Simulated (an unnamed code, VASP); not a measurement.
**TiSi2: VASP beside the unnamed code**

```
CELL_PARAMETERS angstrom
1.72907 -6.62130 0.00000
1.72907 6.62130 0.00000
0.00000 0.00000 3.49239
ATOMIC_POSITIONS crystal
Ti 0.10312 0.89688 0.25000
Ti 0.89688 0.10312 0.75000
Si 0.75031 0.24969 0.25000
Si 0.24969 0.75031 0.75000
Si 0.44175 0.55825 0.25000
Si 0.55825 0.44175 0.75000
```

Alike in both runs: task single point; functional r2SCAN; k mesh 8 × 8 × 8; occupations fermi-dirac, width 0.05 eV; no spin polarisation.

|  | VASP | unnamed code |
| --- | --- | --- |
| version | VASP 6.6.1 | unnamed code |
| potentials or method | VASP PAW PBE potentials, release 64 (Ti_sv, Si) | unnamed-code PAW |
| plane-wave cutoff (eV) | 520 | 500 |
| valence electrons in the cell | 40 | 40 |

The unnamed code gave:

```
gap on the k mesh at the Fermi level (eV)                     : none
pressure (GPa)                                                : 10.1
traceless stress, the component that is largest in VASP (GPa) : -1.68
rms of the force components (eV/Å)                            : 0.114
```

Task: Estimate VASP's values.

Result: gap on the k mesh at the Fermi level (eV): none; pressure (GPa): 10.4; traceless stress, the component that is largest in VASP (GPa): -1.56; rms of the force components (eV/Å): 0.108.

VASP's potentials were made for PBE, not for r2SCAN. Atom by atom the forces differ by 0.006 eV/Å (rms over components). A gap of «none» marks a metal or a gap that the smearing closes. With one functional, cell and mesh, what is left measures potentials, basis and numerics.

Cost of the runs:

|  | VASP | unnamed code |
| --- | --- | --- |
| wall time | not given | 20 s |
| run on | 1 core | 1 thread |
| processor | Intel Xeon Platinum 8375C (Ice Lake) | Intel Xeon at 2.3 GHz |
| launch command | `mpirun -np 1 vasp_std > vasp.out` | `dft run input.yaml --threads 1 --pin off --max-ram 3584MiB --backend cpu --events-out ev --progress --plain --runs-dir out` |

Each run was timed once on a host shared with other jobs, which can slow it. A time includes anything else that the run computed. The unnamed code was a development build.
